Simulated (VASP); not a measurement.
# AlGa3N4 (Pm-3m) in VASP: single point with PBE

Aim: the single point of AlGa3N4 with PBE.

The COD entry that gives the cell may itself be a prediction, so a difference from it is no test against experiment.

Program: VASP 6.6.1. These are calculated values, not measurements. Logs are shortened: lines on timing, memory, paths and dates and some standing lists are left out, and cuts for length are marked.

## 1. The cell of the first run

It takes space group Pm-3m (No. 221, cubic). Conventional cell: a = 4.826 Å, b = 4.826 Å, c = 4.826 Å, α = 90.00°, β = 90.00°, γ = 90.00°. Within 3.2 Å of Al (site symmetry m-3m) lie 6 N at 2.41 Å. Ga (site symmetry 4/mmm) has 6 N at 2.41 Å within 3.2 Å. Within 3.2 Å of N (site symmetry 4/mmm) lie 2 Al at 2.41 Å and 4 Ga at 2.41 Å. Within 3.2 Å of N (site symmetry m-3m) lie 6 Ga at 2.41 Å.

## 2. Single point, PBE

Contents of INCAR:

```
  PREC = Accurate
  ENCUT = 520
  EDIFF = 1E-6
  ISMEAR = 0
  SIGMA = 0.1
  LREAL = False
  LASPH = True
  NELM = 80
  ALGO = Normal
  ISIF = 2
  LWAVE = False
  LCHARG = True
  GGA = PE
  LELF = True
  LVHAR = True
  NBANDS = 41
```

Contents of KPOINTS:

```
Automatic mesh
0
Gamma
  4 4 4
```

Contents of POSCAR:

```
AlGa3N4
1.0
    4.8261191700      0.0000000000      0.0000000000
    0.0000000000      4.8261191700      0.0000000000
    0.0000000000      0.0000000000      4.8261191700
Al Ga N
1 3 4
Direct
    0.0000000000      0.0000000000      0.0000000000
    0.5000000000      0.0000000000      0.5000000000
    0.5000000000      0.5000000000      0.0000000000
    0.0000000000      0.5000000000      0.5000000000
    0.0000000000      0.5000000000      0.0000000000
    0.5000000000      0.5000000000      0.5000000000
    0.0000000000      0.0000000000      0.5000000000
    0.5000000000      0.0000000000      0.0000000000
```

Potentials or basis: VASP PAW PBE potentials, release 64 (Al, Ga_d, N).

The run is started by

```bash
$ cat potpaw_PBE.64/Al/POTCAR potpaw_PBE.64/Ga_d/POTCAR potpaw_PBE.64/N/POTCAR > POTCAR
$ mpirun -np 1 vasp_std > vasp.out
```

OUTCAR:

```text
PREC = Accurate
   ENCUT = 520
   EDIFF = 1E-6
   ISMEAR = 0
   LREAL = False
   LASPH = True
   NELM = 80
   ISIF = 2
   GGA = PE

 ion  position               nearest neighbor table
   1  0.000  0.000  0.000-   5 2.41   7 2.41   8 2.41   7 2.41   5 2.41   8 2.41
   2  0.500  0.000  0.500-
   3  0.500  0.500  0.000-
   4  0.000  0.500  0.500-
   5  0.000  0.500  0.000-   1 2.41   1 2.41
   6  0.500  0.500  0.500-
   7  0.000  0.000  0.500-   1 2.41   1 2.41
   8  0.500  0.000  0.000-   1 2.41   1 2.41

  LATTYP: Found a simple cubic cell.
 ALAT       =     4.8261191700

  Lattice vectors:

 A1 = (   4.8261191700,   0.0000000000,   0.0000000000)
 A2 = (   0.0000000000,   4.8261191700,   0.0000000000)
 A3 = (   0.0000000000,   0.0000000000,   4.8261191700)

Analysis of symmetry for initial positions (statically):
=====================================================================
 Subroutine PRICEL returns:
 Original cell was already a primitive cell.

 Routine SETGRP: Setting up the symmetry group for a
 simple cubic supercell.

 Subroutine GETGRP returns: Found 48 space group operations
 (whereof 48 operations were pure point group operations)
 out of a pool of 48 trial point group operations.

The static configuration has the point symmetry O_h .

Analysis of symmetry for dynamics (positions and initial velocities):
=====================================================================
 Subroutine PRICEL returns:
 Original cell was already a primitive cell.

 Routine SETGRP: Setting up the symmetry group for a
 simple cubic supercell.

 Subroutine GETGRP returns: Found 48 space group operations
 (whereof 48 operations were pure point group operations)
 out of a pool of 48 trial point group operations.

The dynamic configuration has the point symmetry O_h .

 Subroutine INISYM returns: Found 48 space group operations
 (whereof 48 operations are pure point group operations),
 and found     1 'primitive' translations

----------------------------------------------------------------------------------------

                                     Primitive cell

  volume of cell :     112.4072

  direct lattice vectors                    reciprocal lattice vectors
     4.826119170  0.000000000  0.000000000     0.207205824  0.000000000  0.000000000
     0.000000000  4.826119170  0.000000000     0.000000000  0.207205824  0.000000000
     0.000000000  0.000000000  4.826119170     0.000000000  0.000000000  0.207205824

  length of vectors
     4.826119170  4.826119170  4.826119170     0.207205824  0.207205824  0.207205824

  position of ions in fractional coordinates (direct lattice)
     0.000000000  0.000000000  0.000000000
     0.500000000  0.000000000  0.500000000
     0.500000000  0.500000000  0.000000000
     0.000000000  0.500000000  0.500000000
     0.000000000  0.500000000  0.000000000
     0.500000000  0.500000000  0.500000000
     0.000000000  0.000000000  0.500000000
     0.500000000  0.000000000  0.000000000

  ion indices of the primitive-cell ions
   primitive index   ion index
                 1           1
                 2           2
                 3           3
                 4           4
                 5           5
                 6           6
                 7           7
                 8           8

----------------------------------------------------------------------------------------

 KPOINTS: Automatic mesh

Automatic generation of k-mesh.
 Grid dimensions read from file:
 generate k-points for:    4    4    4

 Generating k-lattice:

  Cartesian coordinates                     Fractional coordinates (reciprocal lattice)
     0.051801456  0.000000000  0.000000000     0.250000000  0.000000000  0.000000000
     0.000000000  0.051801456  0.000000000     0.000000000  0.250000000  0.000000000
     0.000000000  0.000000000  0.051801456     0.000000000  0.000000000  0.250000000

  Length of vectors
     0.051801456  0.051801456  0.051801456

  Shift w.r.t. Gamma in fractional coordinates (k-lattice)
     0.000000000  0.000000000  0.000000000

 Subroutine IBZKPT returns following result:
 ===========================================

 Found     10 irreducible k-points:

 Following reciprocal coordinates:
            Coordinates               Weight
  0.000000  0.000000  0.000000      1.000000
  0.250000  0.000000  0.000000      6.000000
  0.500000  0.000000  0.000000      3.000000
  0.250000  0.250000  0.000000     12.000000
  0.500000  0.250000  0.000000     12.000000
  0.500000  0.500000  0.000000      3.000000
  0.250000  0.250000  0.250000      8.000000
  0.500000  0.250000  0.250000     12.000000
  0.500000  0.500000  0.250000      6.000000
  0.500000  0.500000  0.500000      1.000000
   k-points           NKPTS =     10   k-points in BZ     NKDIM =     10   number of bands    NBANDS=     41
   number of dos      NEDOS =    301   number of ions     NIONS =      8
   total plane-waves  NPLWV =  46656
   dimension x,y,z NGX =    36 NGY =   36 NGZ =   36
   dimension x,y,z NGXF=    72 NGYF=   72 NGZF=   72
   ions per type =               1   3   4
   NGX,Y,Z   is equivalent  to a cutoff of  12.40, 12.40, 12.40 a.u.
   NGXF,Y,Z  is equivalent  to a cutoff of  24.80, 24.80, 24.80 a.u.
 SYSTEM =  unknown system
   PREC   = accura    normal or accurate (medium, high low for compatibility)
   ISTART =      0    job   : 0-new  1-cont  2-samecut
   ICHARG =      2    charge: 1-file 2-atom 10-const
   ISPIN  =      1    spin polarized calculation?
   LNONCOLLINEAR =      F non collinear calculations
   LSORBIT =      F    spin-orbit coupling
   LASPH  =      T    aspherical Exc in radial PAW
   ENCUT  =  520.0 eV  38.22 Ry    6.18 a.u.   8.97  8.97  8.97*2*pi/ulx,y,z
   NELM   =     80;   NELMIN=  2; NELMDL= -5     # of ELM steps
   EDIFF  = 0.1E-05   stopping-criterion for ELM
   LREAL  =      F    real-space projection
   EDIFFG = 0.1E-04   stopping-criterion for IOM
   NSW    =      0    number of steps for IOM
   IBRION =     -1    ionic relax: 0-MD 1-quasi-New 2-CG
   NFREE  =      0    steps in history (QN), initial steepest desc. (CG)
   ISIF   =      2    stress and relaxation
   ISYM   =      2    0-nonsym 1-usesym 2-fastsym
   POTIM  = 0.5000    time-step for ionic-motion
   TEBEG  =    0.0;   TEEND  =   0.0 temperature during run
   PSTRESS=    0.0 pullay stress
   NELECT =      62.0000    total number of electrons
   NUPDOWN=      -1.0000    fix difference up-down
   EMIN   =  10.00;   EMAX   =-10.00  energy-range for DOS
   EFERMI =   0.00;   METHOD = LEGACY
   ISMEAR =     0;   SIGMA  =   0.10  broadening in eV -4-tet -1-fermi 0-gaus
   EFERMI_NEDOS =   21; number of points for ismear=-14 and -15
   IALGO  =     38    algorithm
   IMIX   =      4    mixing-type and parameters
     AMIX     =   0.40;   BMIX     =  1.00
     AMIX_MAG =   1.60;   BMIX_MAG =  1.00
  volume/ion in A,a.u.               =      14.05        94.82
  Fermi-wavevector in a.u.,A,eV,Ry     =   1.342582  2.537111 24.524846  1.802525
  Thomas-Fermi vector in A             =   2.470724
   LORBIT       =      0    0 simple, 1 ext, 2 COOP (PROOUT), +10 PAW based schemes
   GGA     = PE    functional components
   LHFCALC =     F    Hartree Fock is set to
   AEXX    =    0.0000 exact exchange contribution
   IVDW    =     0    specifies the selected vdW correction
   LEPSILON=     F    determine dielectric tensor
   LRPA    =     F    only Hartree local field effects (RPA)
 non-spin polarized calculation
 Gauss-broadening in eV      SIGMA  =   0.10
  energy-cutoff  :      520.00
  volume of cell :      112.41
 maximum number of plane-waves:      3050
 NGX is ok and might be reduce to    36
   NGX = 17   NGY = 17   NGZ = 17

 number of electron      62.0000010 magnetization

 Free energy of the ion-electron system (eV)
  ---------------------------------------------------
  ext. energy  EPLUGINS =         0.00000000
  ---------------------------------------------------
  free energy    TOTEN  =       -42.20125056 eV

  energy without entropy =      -42.18692631  energy(sigma->0) =      -42.19408844

 E-fermi :   3.8893     XC(G=0): -10.7312

 val. band max:        3.8445468420   @ k =   0.2500   0.2500   0.0000
 cond. band min:       3.9711972764   @ k =   0.2500   0.0000   0.0000
 fundamental gap:      0.1266504344
 Fermi energy:         3.8892968408

 k-point     1 :       0.0000    0.0000    0.0000
  band No.  band energies     occupation
      1     -10.7090      2.00000
      2     -10.5573      2.00000
      3     -10.5573      2.00000
      4     -10.3101      2.00000
      5     -10.3101      2.00000
      6     -10.3101      2.00000
[... 33 lines left out ...]
     40      12.3137      0.00000
     41      12.3138      0.00000

 k-point     2 :       0.2500    0.0000    0.0000
  band No.  band energies     occupation
      1     -10.6525      2.00000
      2     -10.5360      2.00000
      3     -10.5004      2.00000
      4     -10.3076      2.00000
      5     -10.2956      2.00000
      6     -10.2956      2.00000
[... 33 lines left out ...]
     40      12.1570      0.00000
     41      12.2270      0.00000

 k-point     3 :       0.5000    0.0000    0.0000
  band No.  band energies     occupation
      1     -10.5984      2.00000
      2     -10.4716      2.00000
      3     -10.4315      2.00000
      4     -10.3689      2.00000
      5     -10.3049      2.00000
      6     -10.2663      2.00000
[... 33 lines left out ...]
     40      11.6425      0.00000
     41      11.7173      0.00000

 k-point     4 :       0.2500    0.2500    0.0000
  band No.  band energies     occupation
      1     -10.5916      2.00000
      2     -10.4952      2.00000
      3     -10.4624      2.00000
      4     -10.2980      2.00000
      5     -10.2885      2.00000
      6     -10.2872      2.00000
[... 33 lines left out ...]
     40      11.3728      0.00000
     41      11.7310      0.00000

 k-point     5 :       0.5000    0.2500    0.0000
  band No.  band energies     occupation
      1     -10.5304      2.00000
      2     -10.4181      2.00000
      3     -10.4136      2.00000
      4     -10.3309      2.00000
      5     -10.2921      2.00000
      6     -10.2708      2.00000
[... 33 lines left out ...]
     40      11.6119      0.00000
     41      11.6889      0.00000

 k-point     6 :       0.5000    0.5000    0.0000
  band No.  band energies     occupation
      1     -10.4068      2.00000
      2     -10.4068      2.00000
      3     -10.4009      2.00000
      4     -10.2821      2.00000
      5     -10.2812      2.00000
      6     -10.2812      2.00000
[... 33 lines left out ...]
     40      11.5545      0.00000
     41      11.5684      0.00000

 k-point     7 :       0.2500    0.2500    0.2500
  band No.  band energies     occupation
      1     -10.5283      2.00000
      2     -10.4386      2.00000
      3     -10.4386      2.00000
      4     -10.2944      2.00000
      5     -10.2843      2.00000
      6     -10.2843      2.00000
[... 33 lines left out ...]
     40      11.7353      0.00000
     41      11.7448      0.00000

 k-point     8 :       0.5000    0.2500    0.2500
  band No.  band energies     occupation
      1     -10.4640      2.00000
      2     -10.3726      2.00000
      3     -10.3717      2.00000
      4     -10.3224      2.00000
      5     -10.2839      2.00000
      6     -10.2835      2.00000
[... 33 lines left out ...]
     40      11.5744      0.00000
     41      11.7249      0.00000

 k-point     9 :       0.5000    0.5000    0.2500
  band No.  band energies     occupation
      1     -10.3541      2.00000
      2     -10.3541      2.00000
      3     -10.3477      2.00000
      4     -10.2981      2.00000
      5     -10.2955      2.00000
      6     -10.2955      2.00000
[... 33 lines left out ...]
     40      11.2320      0.00000
     41      11.2734      0.00000

 k-point    10 :       0.5000    0.5000    0.5000
  band No.  band energies     occupation
      1     -10.3096      2.00000
      2     -10.3096      2.00000
      3     -10.3096      2.00000
      4     -10.3054      2.00000
      5     -10.3054      2.00000
      6     -10.3054      2.00000
[... 33 lines left out ...]
     40      10.9399      0.00000
     41      10.9615      0.00000

------------------------ aborting loop because EDIFF is reached ----------------------------------------

  FORCE on cell =-STRESS in cart. coord.  units (eV):
  Direction    XX          YY          ZZ          XY          YZ          ZX
  --------------------------------------------------------------------------------------
  -------------------------------------------------------------------------------------
  Total      -23.8399554    -23.8399554    -23.8399554     -0.0000000      0.0000000     -0.0000000
  in kB     -339.7988437   -339.7988437   -339.7988437     -0.0000000      0.0000000     -0.0000000
  external PRESSURE =    -339.7988437 kB  Pullay stress =       0.0000000 kB

 VOLUME and BASIS-vectors are now :
 -----------------------------------------------------------------------------
  energy-cutoff  :      520.00
  volume of cell :      112.41
      direct lattice vectors                 reciprocal lattice vectors
     4.826119170  0.000000000  0.000000000     0.207205824  0.000000000  0.000000000
     0.000000000  4.826119170  0.000000000     0.000000000  0.207205824  0.000000000
     0.000000000  0.000000000  4.826119170     0.000000000  0.000000000  0.207205824

 POSITION                                       TOTAL-FORCE (eV/Angst)
 -----------------------------------------------------------------------------------
      0.00000      0.00000      0.00000         0.000000      0.000000      0.000000
      2.41306      0.00000      2.41306         0.000000      0.000000      0.000000
      2.41306      2.41306      0.00000         0.000000      0.000000      0.000000
      0.00000      2.41306      2.41306         0.000000      0.000000      0.000000
      0.00000      2.41306      0.00000         0.000000      0.000000      0.000000
      2.41306      2.41306      2.41306         0.000000      0.000000      0.000000
      0.00000      0.00000      2.41306         0.000000      0.000000      0.000000
      2.41306      0.00000      0.00000         0.000000      0.000000      0.000000
 -----------------------------------------------------------------------------------
    total drift:                                0.000000      0.000000      0.000000

  FREE ENERGIE OF THE ION-ELECTRON SYSTEM (eV)
  ---------------------------------------------------
  free  energy   TOTEN  =       -42.2012505614 eV

  energy  without entropy=      -42.1869263133  energy(sigma->0) =      -42.19408844
```

Run time: 39 s. Hardware: 1 thread of Intel Xeon Platinum 8488C (Sapphire Rapids), shared host; peak memory 0.21 GiB.

What came out:

* Free energy: -42.2013 eV
* Pressure: -34.0 GPa
* Band gap on the k mesh: zero (band 31 reaches 3.84 eV, above the bottom of band 32 at 3.69 eV)

Levels at points of the mesh, in eV from the Fermi level:
```tsv
k point	band 28	band 29	band 30	band 31	band 32	band 33	band 34	band 35
(0.00, 0.00, 0.00)	-1.81	-1.39	-1.39	-1.35	-0.20	-0.20	-0.20	0.27
(0.50, 0.00, 0.00)	-1.06	-1.06	-1.04	-1.04	2.05	2.23	2.58	3.18
(0.50, 0.50, 0.00)	-0.63	-0.20	-0.20	-0.20	3.72	3.76	3.76	4.73
(0.50, 0.50, 0.50)	-0.13	-0.10	-0.10	-0.10	3.24	3.24	3.24	3.24
```
